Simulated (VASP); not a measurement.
# CmSi2 (Fm-3m) in VASP: further runs

CmSi2 is run at these levels: PBE+U; tasks: single point.

Everything below comes from runs of VASP 6.6.1. Logs are shortened: lines on timing, memory, paths and dates and some standing lists are left out, and cuts for length are marked.

### Step 1. The cell of the first run

It takes space group Fm-3m (No. 225, cubic). Conventional cell: a = 6.682 Å, b = 6.682 Å, c = 6.682 Å, α = 90.00°, β = 90.00°, γ = 90.00°. Cm (site symmetry m-3m) has 8 Si at 2.89 Å within 3.8 Å. Within 3.8 Å of Si (site symmetry -43m) lie 4 Cm at 2.89 Å and 6 Si at 3.34 Å.

### Step 2. Single point, PBE+U, collinear spin

File POSCAR:

```
CmSi2
1.0
    0.0000000000      3.3412463370      3.3412463370
    3.3412463370      0.0000000000      3.3412463370
    3.3412463370      3.3412463370      0.0000000000
Cm Si
1 2
Direct
    0.0000000000      0.0000000000      0.0000000000
    0.2500000000      0.2500000000      0.2500000000
    0.7500000000      0.7500000000      0.7500000000
```

File INCAR.step1:

```
SYSTEM = CmSi2
ALGO = Fast ; EDIFF = 1E-6
ENCUT = 520 ; GGA = PE
ISIF = 2 ; ISMEAR = 0
ISPIN = 2 ; LASPH = .TRUE.
LCHARG = .TRUE. ; LDAU = .TRUE.
LDAUJ = 0 0 ; LDAUL = 3 -1
LDAUPRINT = 1 ; LDAUTYPE = 2
LDAUU = 4 0 ; LMAXMIX = 6
LREAL = .FALSE. ; LWAVE = .FALSE.
MAGMOM = 7.47 0 0 ; NBANDS = 24
NELM = 150 ; PREC = Accurate
SIGMA = 0.05
```

File KPOINTS.step1:

```
k-points
0
G
  8 8 8
  0 0 0
```

File INCAR.step2:

```
SYSTEM = CmSi2
ALGO = Fast ; EDIFF = 1E-6
ENCUT = 520 ; GGA = PE
ICHARG = 11 ; ISIF = 2
ISMEAR = -5 ; ISPIN = 2
LASPH = .TRUE. ; LCHARG = .FALSE.
LDAU = .TRUE. ; LDAUJ = 0 0
LDAUL = 3 -1 ; LDAUPRINT = 1
LDAUTYPE = 2 ; LDAUU = 4 0
LMAXMIX = 6 ; LORBIT = 11
LREAL = .FALSE. ; LWAVE = .FALSE.
MAGMOM = 7.47 0 0 ; NEDOS = 1001
NELM = 150 ; PREC = Accurate
SIGMA = 0.05
```

File KPOINTS.step2:

```
k-points
0
G
  12 12 12
  0 0 0
```

Potentials or basis: VASP PAW PBE potentials, release 64 (Cm, Si).

Launch:

```bash
$ cat potpaw_PBE.64/Cm/POTCAR potpaw_PBE.64/Si/POTCAR > POTCAR
$ cp INCAR.step1 INCAR
$ cp KPOINTS.step1 KPOINTS
$ mpirun -np 1 vasp_std > vasp.out
$ cp INCAR.step2 INCAR
$ cp KPOINTS.step2 KPOINTS
$ mpirun -np 1 vasp_std > vasp.out
```

OUTCAR:

```text
SYSTEM = CmSi2
   EDIFF = 1E-6
   ENCUT = 520
   GGA = PE
   ICHARG = 11
   ISIF = 2
   ISMEAR = -5
   ISPIN = 2
   LASPH = .TRUE.
   LORBIT = 11
   LREAL = .FALSE.
   NELM = 150
   PREC = Accurate

 ion  position               nearest neighbor table
   1  0.000  0.000  0.000-   2 2.89   3 2.89   3 2.89   3 2.89   3 2.89   2 2.89   2 2.89   2 2.89

   2  0.250  0.250  0.250-   1 2.89   1 2.89   1 2.89   1 2.89
   3  0.750  0.750  0.750-   1 2.89   1 2.89   1 2.89   1 2.89

  LATTYP: Found a face centered cubic cell.
 ALAT       =     6.6824926740

  Lattice vectors:

 A1 = (   0.0000000000,   3.3412463370,   3.3412463370)
 A2 = (   3.3412463370,   0.0000000000,   3.3412463370)
 A3 = (   3.3412463370,   3.3412463370,   0.0000000000)

Analysis of symmetry for initial positions (statically):
=====================================================================
 Subroutine PRICEL returns:
 Original cell was already a primitive cell.

 Routine SETGRP: Setting up the symmetry group for a
 face centered cubic supercell.

 Subroutine GETGRP returns: Found 48 space group operations
 (whereof 48 operations were pure point group operations)
 out of a pool of 48 trial point group operations.

The static configuration has the point symmetry O_h .

Analysis of symmetry for dynamics (positions and initial velocities):
=====================================================================
 Subroutine PRICEL returns:
 Original cell was already a primitive cell.

 Routine SETGRP: Setting up the symmetry group for a
 face centered cubic supercell.

 Subroutine GETGRP returns: Found 48 space group operations
 (whereof 48 operations were pure point group operations)
 out of a pool of 48 trial point group operations.

The dynamic configuration has the point symmetry O_h .

Analysis of structural, dynamic, and magnetic symmetry:
=====================================================================
 Subroutine PRICEL returns:
 Original cell was already a primitive cell.

 Routine SETGRP: Setting up the symmetry group for a
 face centered cubic supercell.

 Subroutine GETGRP returns: Found 48 space group operations
 (whereof 48 operations were pure point group operations)
 out of a pool of 48 trial point group operations.

The overall configuration has the point symmetry O_h .

 Subroutine INISYM returns: Found 48 space group operations
 (whereof 48 operations are pure point group operations),
 and found     1 'primitive' translations

----------------------------------------------------------------------------------------

                                     Primitive cell

  volume of cell :      74.6029

[... 117 lines left out ...]
 LDA+U is selected, type is set to LDAUTYPE =  2
   angular momentum for each species LDAUL =     3   -1
   U (eV)           for each species LDAUU =   4.0  0.0
   J (eV)           for each species LDAUJ =   0.0  0.0
   GGA     = PE    functional components
   LHFCALC =     F    Hartree Fock is set to
   AEXX    =    0.0000 exact exchange contribution
   IVDW    =     0    specifies the selected vdW correction
   LEPSILON=     F    determine dielectric tensor
   LRPA    =     F    only Hartree local field effects (RPA)
 spin polarized calculation
 RMM-DIIS sequential band-by-band and
 Fermi weights with tetrahedron method with Bloechl corrections
  energy-cutoff  :      520.00
  volume of cell :       74.60
 maximum number of plane-waves:      2044

atom =   1  type =  1  l = 3

 onsite density matrix

spin component  1

  0.9858  0.0000 -0.0021 -0.0000  0.0000 -0.0000  0.0000
  0.0000  0.9681 -0.0000  0.0000 -0.0000 -0.0000 -0.0000
 -0.0021 -0.0000  0.9869 -0.0000  0.0000  0.0000 -0.0000
 -0.0000  0.0000 -0.0000  0.9842  0.0000 -0.0000 -0.0000
  0.0000 -0.0000  0.0000  0.0000  0.9869  0.0000  0.0021
 -0.0000 -0.0000  0.0000 -0.0000  0.0000  0.9886  0.0000
  0.0000 -0.0000 -0.0000 -0.0000  0.0021  0.0000  0.9858

spin component  2

  0.0101  0.0000 -0.0039 -0.0000  0.0000 -0.0000  0.0000
  0.0000  0.0215 -0.0000  0.0000 -0.0000 -0.0000 -0.0000
 -0.0039 -0.0000  0.0121 -0.0000  0.0000 -0.0000 -0.0000
 -0.0000  0.0000 -0.0000  0.0071 -0.0000  0.0000 -0.0000
  0.0000 -0.0000  0.0000 -0.0000  0.0121  0.0000  0.0039
 -0.0000 -0.0000 -0.0000  0.0000  0.0000  0.0150  0.0000
  0.0000 -0.0000 -0.0000 -0.0000  0.0039  0.0000  0.0101

 occupancies and eigenvectors

  o =  0.0071  v =  0.0000  0.0000  0.0000  0.0000  0.0000  0.0000  0.0000  0.7906  0.0000  0.6124  0.0000  0.0031  0.0000 -0.0040      0.0000  0.0000  0.0000  0.0000  0.0000  0.0000  0.0000  0.0000  0.0000  0.0000  0.0000  0.0000  0.0000  0.0000
  o =  0.0071  v =  0.0000  0.0000  0.0000  0.0000  0.0000  0.0000  0.0000 -0.0040  0.0000 -0.0031  0.0000  0.6124 -0.0000 -0.7906      0.0000  0.0000  0.0000  0.0000  0.0000  0.0000  0.0000  0.0000  0.0000  0.0000  0.0000  0.0000  0.0000  0.0000
  o =  0.0071  v =  0.0000  0.0000  0.0000  0.0000  0.0000  0.0000  0.0000  0.0000  0.0000  0.0000 -1.0000  0.0000  0.0000 -0.0000      0.0000  0.0000  0.0000  0.0000  0.0000  0.0000  0.0000  0.0000  0.0000  0.0000  0.0000  0.0000  0.0000  0.0000
  o =  0.0150  v =  0.0000  0.0000  0.0000  0.0000  0.0000  0.0000  0.0000 -0.0000  0.0000  0.0000  0.0000  0.0000  1.0000  0.0000      0.0000  0.0000  0.0000  0.0000  0.0000  0.0000  0.0000  0.0000  0.0000  0.0000  0.0000  0.0000  0.0000  0.0000
  o =  0.0150  v =  0.0000  0.0000  0.0000  0.0000  0.0000  0.0000  0.0000 -0.6124  0.0000  0.7906 -0.0000  0.0029 -0.0000  0.0022      0.0000  0.0000  0.0000  0.0000  0.0000  0.0000  0.0000  0.0000  0.0000  0.0000  0.0000  0.0000  0.0000  0.0000
  o =  0.0150  v =  0.0000  0.0000  0.0000  0.0000  0.0000  0.0000  0.0000  0.0022  0.0000 -0.0029  0.0000  0.7906 -0.0000  0.6124      0.0000  0.0000  0.0000  0.0000  0.0000  0.0000  0.0000  0.0000  0.0000  0.0000  0.0000  0.0000  0.0000  0.0000
  o =  0.0215  v =  0.0000  0.0000  0.0000  0.0000  0.0000  0.0000  0.0000  0.0000  1.0000 -0.0000  0.0000 -0.0000 -0.0000 -0.0000      0.0000  0.0000  0.0000  0.0000  0.0000  0.0000  0.0000  0.0000  0.0000  0.0000  0.0000  0.0000  0.0000  0.0000
  o =  0.9681  v = -0.0000 -1.0000 -0.0000  0.0000  0.0000 -0.0000 -0.0000  0.0000  0.0000  0.0000  0.0000  0.0000  0.0000  0.0000      0.0000  0.0000  0.0000  0.0000  0.0000  0.0000  0.0000  0.0000  0.0000  0.0000  0.0000  0.0000  0.0000  0.0000
  o =  0.9842  v =  0.0017  0.0000  0.0013  0.0000  0.6124 -0.0000 -0.7906  0.0000  0.0000  0.0000  0.0000  0.0000  0.0000  0.0000      0.0000  0.0000  0.0000  0.0000  0.0000  0.0000  0.0000  0.0000  0.0000  0.0000  0.0000  0.0000  0.0000  0.0000
  o =  0.9842  v =  0.7906 -0.0000  0.6124 -0.0000 -0.0013 -0.0000  0.0017  0.0000  0.0000  0.0000  0.0000  0.0000  0.0000  0.0000      0.0000  0.0000  0.0000  0.0000  0.0000  0.0000  0.0000  0.0000  0.0000  0.0000  0.0000  0.0000  0.0000  0.0000
  o =  0.9842  v = -0.0000  0.0000 -0.0000  1.0000 -0.0000 -0.0000  0.0000  0.0000  0.0000  0.0000  0.0000  0.0000  0.0000  0.0000      0.0000  0.0000  0.0000  0.0000  0.0000  0.0000  0.0000  0.0000  0.0000  0.0000  0.0000  0.0000  0.0000  0.0000
  o =  0.9886  v = -0.6124 -0.0000  0.7906  0.0000  0.0000 -0.0000  0.0000  0.0000  0.0000  0.0000  0.0000  0.0000  0.0000  0.0000      0.0000  0.0000  0.0000  0.0000  0.0000  0.0000  0.0000  0.0000  0.0000  0.0000  0.0000  0.0000  0.0000  0.0000
  o =  0.9886  v =  0.0000  0.0000 -0.0000 -0.0000  0.7906 -0.0000  0.6124  0.0000  0.0000  0.0000  0.0000  0.0000  0.0000  0.0000      0.0000  0.0000  0.0000  0.0000  0.0000  0.0000  0.0000  0.0000  0.0000  0.0000  0.0000  0.0000  0.0000  0.0000
  o =  0.9886  v =  0.0000  0.0000 -0.0000 -0.0000 -0.0000 -1.0000 -0.0000  0.0000  0.0000  0.0000  0.0000  0.0000  0.0000  0.0000      0.0000  0.0000  0.0000  0.0000  0.0000  0.0000  0.0000  0.0000  0.0000  0.0000  0.0000  0.0000  0.0000  0.0000

 number of electron      25.9999999 magnetization       7.0870605

 Free energy of the ion-electron system (eV)
  ---------------------------------------------------
  ext. energy  EPLUGINS =         0.00000000
  ---------------------------------------------------
  free energy    TOTEN  =       -27.23541209 eV

  energy without entropy =      -27.23541209  energy(sigma->0) =      -27.23541209

 E-fermi :   6.7360     XC(G=0):  -9.8772

 val. band max:        8.0903453748   @ k =   0.3333   0.3333   0.0000
 cond. band min:       6.6164237694   @ k =  -0.3333   0.0833   0.0000
 fundamental gap:     -1.4739216054
 Fermi energy:         6.7359568451

 spin component 1

 k-point     1 :       0.0000    0.0000    0.0000
  band No.  band energies     occupation
      1     -45.2450      1.00000
      2     -15.0741      1.00000
      3     -15.0741      1.00000
      4     -15.0739      1.00000
      5      -2.9260      1.00000
      6       0.9708      1.00000
[... 1145 lines left out ...]
     20      10.6831      0.00000
     21      10.7900      0.00000

 [... further k-points ...]
[... 5 lines left out ...]
  --------------------------------------------------------------------------------------
  -------------------------------------------------------------------------------------
  Total       -0.1330674     -0.1330674     -0.1330674     -0.0000000     -0.0000000      0.0000000
  in kB       -2.8577670     -2.8577670     -2.8577670     -0.0000000     -0.0000000      0.0000000
  external PRESSURE =      -2.8577670 kB  Pullay stress =       0.0000000 kB

 VOLUME and BASIS-vectors are now :
 -----------------------------------------------------------------------------
  energy-cutoff  :      520.00
  volume of cell :       74.60
      direct lattice vectors                 reciprocal lattice vectors
     0.000000000  3.341246337  3.341246337    -0.149644758  0.149644758  0.149644758
     3.341246337  0.000000000  3.341246337     0.149644758 -0.149644758  0.149644758
     3.341246337  3.341246337  0.000000000     0.149644758  0.149644758 -0.149644758

 POSITION                                       TOTAL-FORCE (eV/Angst)
 -----------------------------------------------------------------------------------
      0.00000      0.00000      0.00000         0.000000     -0.000000     -0.000000
      1.67062      1.67062      1.67062         0.000000      0.000000      0.000000
      5.01187      5.01187      5.01187        -0.000000     -0.000000     -0.000000
 -----------------------------------------------------------------------------------
    total drift:                               -0.000000      0.000000      0.000000

  FREE ENERGIE OF THE ION-ELECTRON SYSTEM (eV)
  ---------------------------------------------------
  free  energy   TOTEN  =       -27.2354120893 eV

  energy  without entropy=      -27.2354120893  energy(sigma->0) =      -27.23541209

 total charge

# of ion       s       p       d       f       tot
--------------------------------------------------
    1        2.203   6.232   0.939   6.958  16.332
    2        0.848   0.744   0.000   0.000   1.592
    3        0.848   0.744   0.000   0.000   1.592
--------------------------------------------------
tot          3.899   7.720   0.939   6.958  19.516

 magnetization (x)

# of ion       s       p       d       f       tot
--------------------------------------------------
    1        0.037  -0.084   0.165   6.778   6.896
    2       -0.015  -0.021   0.000   0.000  -0.036
    3       -0.015  -0.021   0.000   0.000  -0.036
--------------------------------------------------
tot          0.007  -0.126   0.165   6.778   6.824
```

Run time: 6.3 min. Hardware: 1 thread of Intel Xeon Platinum 8559C (Emerald Rapids), shared host; peak memory 0.37 GiB.

What came out:

```
Net moment                                            : 7.09 μB per cell
Site moments                                          : Cm +6.90; Si -0.04 μB
Valence electrons inside the program's atomic spheres : Cm 16.33; Si 1.59
```

Eigenvalues of the final occupation matrices:
| site | spin | trace | eigenvalues |
| --- | --- | --- | --- |
| site 1 f | 1 | 6.89 | 0.97 0.98 0.98 0.98 0.99 0.99 0.99 |
| site 1 f | 2 | 0.09 | 0.01 0.01 0.01 0.01 0.02 0.02 0.02 |

Caveat: the magnetic or orbital state may not be the lowest; spin-orbit coupling is left out, which moves the levels of the heavy elements; the U is typed as a test and isn't derived for this compound.

[end of part 1 of 2]
